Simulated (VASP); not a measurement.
Runs of VASP 6.6.1 on MgF2. The structure is that of space group Pa-3 (No. 205), or close to it. The cells are those of the table. 

| cell | k mesh | cutoff (eV) | smearing | mended | gap on the mesh (eV) | pressure (GPa) |
| --- | --- | --- | --- | --- | --- | --- |
| a = 4.978 Å, 12 atoms | 6 × 6 × 6 | 750 | gaussian 0.02 eV | yes | 6.86 | -0.6 |
| a = 4.978 Å, 12 atoms | 6 × 6 × 6 | 600 | gaussian 0.02 eV | - | (b) | -0.4 |
| a = 5.012 Å, 12 atoms | 4 × 4 × 4 | 600 | gaussian 0.1 eV | - | 6.72 | -2.5 |
| a = 5.012 Å, 12 atoms | 4 × 4 × 4 | 750 | gaussian 0.1 eV | yes | 6.72 | (a) |

Alike in all rows: task single point; level PBE+D3(BJ); potentials or basis VASP PAW PBE potentials, release 64 (Mg_sv, F); no spin polarisation.

Question: Fill in the values left out.

Answer: (a) -2.7; (b) 6.87.

Caveats: the cutoff is under 1.25 times the usual one of these potentials, so pressure, stress and relaxed cells hold a basis-set (Pulay) error (at least some runs).

A k mesh can miss the band edges.

Run times: 4 timed runs behind this (PBE+D3(BJ) single point; inputs of 12 atoms) took 48 s to 3.5 min of wall time each, on one MPI rank of various AMD EPYC and Intel Xeon processors. Launch command: `mpirun -np 1 vasp_std > vasp.out`. The hosts were shared, so the times are rough.
